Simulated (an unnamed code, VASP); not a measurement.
**Two plane-wave programs on WSeS**

The input INCAR:

```
ALGO = Normal ; DIPOL = 0.5 0.5 0.391
EDIFF = 1E-6 ; ENCUT = 400
GGA = PE ; GGA_COMPAT = False
IDIPOL = 3 ; ISIF = 2
ISMEAR = 0 ; IVDW = 12
LASPH = True ; LCHARG = False
LDIPOL = True ; LREAL = False
LWAVE = False ; NBANDS = 35
NELM = 120 ; NELMDL = -8
PREC = Accurate ; SIGMA = 0.05
```

The input KPOINTS:

```
k-points
0
Gamma
  9 9 1
```

The input POSCAR:

```
WSeS
1.0
    3.2215140544      0.0000000000      0.0000000000
   -1.6107570272      2.7899130098      0.0000000000
    0.0000000000      0.0000000000     24.0220193920
W S Se
2 2 2
Direct
    0.0000000000      0.0000000000      0.2588655007
    0.8333333333      1.6666666667      0.5286600417
    0.3333333333      0.6666666667      0.3230789872
    0.5000000000      1.0000000000      0.5928735282
    0.3333333333      0.6666666667      0.1873281312
    0.5000000000      1.0000000000      0.4571226722
```

Input for the unnamed code:

```yaml
crystal:
  lattice:
    - [3.2215140544, 0.0, 0.0]
    - [-1.6107570272, 2.7899130098, 0.0]
    - [0.0, 0.0, 24.022019392]
  atoms:
    - { symbol: W, position: [0.0, 0.0, 0.2588655007] }
    - { symbol: S, position: [0.3333333333, 0.6666666667, 0.3230789872] }
    - { symbol: Se, position: [0.3333333333, 0.6666666667, 0.1873281312] }
    - { symbol: W, position: [0.8333333333, 1.6666666667, 0.5286600417] }
    - { symbol: S, position: [0.5, 1.0, 0.5928735282] }
    - { symbol: Se, position: [0.5, 1.0, 0.4571226722] }
basis:
  ecutwfc: 420
kpoints:
  mp_grid: { grid: [9, 9, 1] }
hamiltonian:
  xc: pbe
  dispersion: d3bj
scf:
  occupations: { method: gaussian, width: 0.05 }
output:
  forces: true
  eigenvalues: true
efield:
  axis: 3
  dipole_correction: true
  ramp_width: 0.04
```

Alike in both runs: task single point; functional PBE; dispersion D3(BJ); k mesh 9 × 9 × 1; occupations gaussian, width 0.05 eV; no spin polarisation.

|  | VASP | unnamed code |
| --- | --- | --- |
| version | VASP 6.6.1 | unnamed code |
| potentials or method | VASP PAW PBE potentials, release 64 (W_sv, S, Se), cutoff 400 eV | scalar-relativistic, plane waves, PAW |
| valence electrons in the cell | 52 | 72 |

VASP gave:

* gap on the k mesh at the Fermi level (eV): 1.15
* least direct gap on the mesh (eV): 1.19
* rms of the force components (eV/Å): 0.042

Question: Estimate the unnamed code's values.

Answer: gap on the k mesh at the Fermi level (eV): 1.12; least direct gap on the mesh (eV): 1.16; rms of the force components (eV/Å): 0.043.

VASP's potentials hold 52 valence electrons a cell and the unnamed code's 72, so a difference there can come from the potentials and not from the codes.

Spin-orbit coupling is off throughout.

Time and hardware:

- unnamed code: 13 s of wall time on 1 thread of an Intel Xeon 6975P-C (Granite Rapids), started by `dft run input.yaml --threads 1 --pin off --max-ram 3072MiB --backend cpu --events-out ev --progress --plain --runs-dir out`.

Each run was timed once on a shared host, so it is rough. A run may also have computed things that aren't shown. The unnamed code was a development build. These times show the scale of the cost.
